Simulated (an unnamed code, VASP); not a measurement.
**One calculation of PtSe2, two programs**

Contents of INCAR:

```
PREC = Accurate
ENCUT = 520
EDIFF = 1E-6
ISMEAR = 0
SIGMA = 0.02
LREAL = F
LASPH = T
NELM = 100
ALGO = Normal
ISIF = 2
LWAVE = F
LCHARG = T
GGA = PE
LELF = T
LVHAR = T
NBANDS = 18
```

Contents of KPOINTS:

```
Automatic mesh
0
Gamma
  12 12 4
```

POSCAR

```
PtSe2
1.0
    3.7515594721      0.0000000000      0.0000000000
   -1.8757797360      3.2489458066      0.0000000000
    0.0000000000      0.0000000000      6.5013321315
Pt Se
1 2
Direct
    0.0000000000      0.0000000000      0.0000000000
    0.6666666667      0.3333333333      0.7990307280
    0.3333333333      0.6666666667      0.2009692720
```

Input for the unnamed code:

```yaml
crystal:
  lattice:
    - [3.7515594721, 0.0, 0.0]
    - [-1.875779736, 3.2489458066, 0.0]
    - [0.0, 0.0, 6.5013321315]
  atoms:
    - { symbol: Pt, position: [0.0, 0.0, 0.0] }
    - { symbol: Se, position: [0.6666666667, 0.3333333333, 0.799030728] }
    - { symbol: Se, position: [0.3333333333, 0.6666666667, 0.200969272] }
basis:
  ecutwfc: 420
kpoints:
  mp_grid: { grid: [12, 12, 4] }
hamiltonian:
  xc: pbe
scf:
  occupations: { method: gaussian, width: 0.02 }
output:
  forces: true
  stress: true
  eigenvalues: true
```

Alike in both runs: task single point; functional PBE; k mesh 12 × 12 × 4; occupations gaussian, width 0.02 eV; no spin polarisation.

```csv
,VASP,unnamed code
version,VASP 6.6.1,unnamed code
potentials or method,"VASP PAW PBE potentials, release 64 (Pt, Se)","scalar-relativistic, plane waves, PAW"
plane-wave cutoff (eV),520,420
valence electrons in the cell,22,50
```

|  | VASP | unnamed code | unnamed code less VASP |
| --- | --- | --- | --- |
| gap on the k mesh at the Fermi level (eV) | 0.87 | 0.88 | +0.011 |
| least direct gap on the mesh (eV) | 1.03 | 1.04 | +0.011 |
| pressure (GPa) | 0.0 | 0.0 | +0.03 |

VASP's potentials hold 22 valence electrons a cell and the unnamed code's 50, so a difference there can come from the potentials and not from the codes.

Spin-orbit coupling is off throughout.

Cost of the runs:

|  | unnamed code | VASP |
| --- | --- | --- |
| wall time | 7.7 s | not given |
| run on | 1 thread | 1 core |
| processor | Intel Xeon Platinum 8375C (Ice Lake) | Intel Xeon 8259CL |
| launch command | `dft run input.yaml --threads 1 --pin off --max-ram 2560MiB --backend cpu --events-out ev --progress --plain --runs-dir out` | `mpirun -np 1 vasp_std > vasp.out` |

Each run was timed once on a host shared with other jobs, which can slow it. A run may also have computed things that aren't shown. The unnamed code was a development build.
